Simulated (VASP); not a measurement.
Input of a VASP 6.6.1 run:

The input INCAR:

```
PREC = Accurate
ENCUT = 600
EDIFF = 1E-6
ISMEAR = 0
SIGMA = 0.1
LREAL = False
LASPH = True
NELM = 120
ALGO = Normal
ISIF = 2
LWAVE = False
LCHARG = False
GGA = PE
NBANDS = 16
GGA_COMPAT = False
```

File KPOINTS:

```
Automatic mesh
0
Gamma
  14 14 14
```

The input POSCAR:

```
CoSi2
1.0
    0.0000000000      2.6797904445      2.6797904445
    2.6797904445      0.0000000000      2.6797904445
    2.6797904445      2.6797904445      0.0000000000
Co Si
1 2
Direct
    0.0000000000      0.0000000000      0.0000000000
    0.7500000000      0.7500000000      0.7500000000
    0.2500000000      0.2500000000      0.2500000000
```

Potentials or basis: VASP PAW PBE potentials, release 64 (Co, Si).

Command:

```bash
$ cat potpaw_PBE.64/Co/POTCAR potpaw_PBE.64/Si/POTCAR > POTCAR
$ mpirun -np 1 vasp_std > vasp.out
```

(1) Estimate the pressure.

(2) Estimate the band gap on the k mesh.

## Answers

(1) -0.2 GPa.

(2) zero (an odd number of electrons rules out a gap without spin polarisation).

Caveat: an odd number of electrons without spin polarisation forces a metal; a magnetic or distorted state may lie lower.

Run time: the PBE single point behind this (3 atoms in its input) needed 60 s of wall time on one MPI rank of Intel Xeon 8481C. The host was shared with other jobs, which can slow a run.
